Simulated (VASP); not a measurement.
Input of a VASP 6.6.1 run:

File INCAR:

```
SYSTEM = WS2
  ALGO = Normal
  DIPOL = 0.5 0.5 0.684
  EDIFF = 1E-6
  ENCUT = 400
  GGA = PS
  GGA_COMPAT = .False.
  IDIPOL = 3
  ISIF = 2
  ISMEAR = 0
  IVDW = 12
  LASPH = .True.
  LCHARG = .False.
  LDIPOL = .True.
  LREAL = .False.
  LWAVE = .False.
  NBANDS = 20
  NELM = 120
  NELMDL = -8
  PREC = Accurate
  SIGMA = 0.04
```

Contents of KPOINTS:

```
k-points
0
Gamma
  12 12 1
  0 0 0
```

File POSCAR:

```
WS2
1.0
    3.1238469550      0.0000000000      0.0000000000
   -1.5619234775      2.7053308205      0.0000000000
    0.0000000000      0.0000000000     27.5515292642
S W
2 1
Direct
    0.3333333333      0.6666666667      0.6257061808
    0.3333333333      0.6666666667      0.7409966748
    1.0000000000      0.0000000000      0.6839708906
```

Potentials or basis: VASP PAW PBE potentials, release 64 (S, W_sv).

Run with:

```bash
$ cat potpaw_PBE.64/S/POTCAR potpaw_PBE.64/W_sv/POTCAR > POTCAR
$ mpirun -np 1 vasp_std > vasp.out
```

Problem. Predict the dispersion energy per atom.

Solution. -0.252 eV.

Problem. What does it give for the band gap on the k mesh?

Solution. 1.92 eV (least direct gap 2.08 eV).

Forces in eV/Å, atoms in the order of the input:
```
S    0.000  0.000  0.575
S    0.000  0.000 -0.010
W    0.000  0.000 -0.565
```

Caveat: the PAW data sets were made with another functional, which shifts forces and pressure a little; spin-orbit coupling is left out, which moves the levels of the heavy elements.

Time and hardware: the PBEsol+D3(BJ) single point behind this (3 atoms in its input) needed 2.2 min (wall time) on one MPI rank of AMD EPYC 7R43 (Zen 3). The host was shared with other jobs.
